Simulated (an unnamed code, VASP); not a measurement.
# MgO2 in VASP and in the unnamed code

```xyz
3
Lattice="1.6449 0.9497 3.4066 -1.6449 0.9497 3.4066 0.0000 -1.8993 3.4066" Properties=species:S:1:pos:R:3 pbc="T T T"
Mg    0.0000    0.0000    0.0000
O     0.0000    0.0000    4.3821
O     0.0000    0.0000    5.8377
```

Change from the starting cell: strain +0.025 along x and y, -0.025 along z, atoms carried along.

Alike in both runs: task single point; functional r2SCAN; k mesh 12 × 12 × 12; occupations gaussian, width 0.05 eV; no spin polarisation.

```csv
,VASP,unnamed code
version,VASP 6.6.1,unnamed code
potentials or method,"VASP PAW PBE potentials, release 64 (Mg_sv, O)","scalar-relativistic, plane waves, PAW"
plane-wave cutoff (eV),920,500
valence electrons in the cell,22,22
```

```tsv
	VASP	unnamed code	unnamed code less VASP
gap on the k mesh at the Fermi level (eV)	3.50	3.52	+0.016
least direct gap on the mesh (eV)	3.52	3.54	+0.020
pressure (GPa)	-4.6	-5.3	-0.79
traceless stress, the component that is largest in VASP (GPa)	12.27	11.05	-1.219
rms of the force components (eV/Å)	0.510	0.399	-0.1107
```

VASP's potentials were made for PBE, not for r2SCAN. Atom by atom the forces differ by 0.111 eV/Å (rms over components). The functional is the same, so the differences come from potentials, cutoffs and numerics.

How long it took:

- unnamed code: 14 s of wall time on 1 thread of an AMD EPYC (Zen 3), started by `dft run input.yaml --threads 1 --pin off --max-ram 2560MiB --backend cpu --events-out ev --progress --plain --runs-dir out`.

Each run was timed once on a host shared with other jobs, which can slow it. A run may also have computed things that aren't shown. The unnamed code was a development build. These times show the scale of the cost.
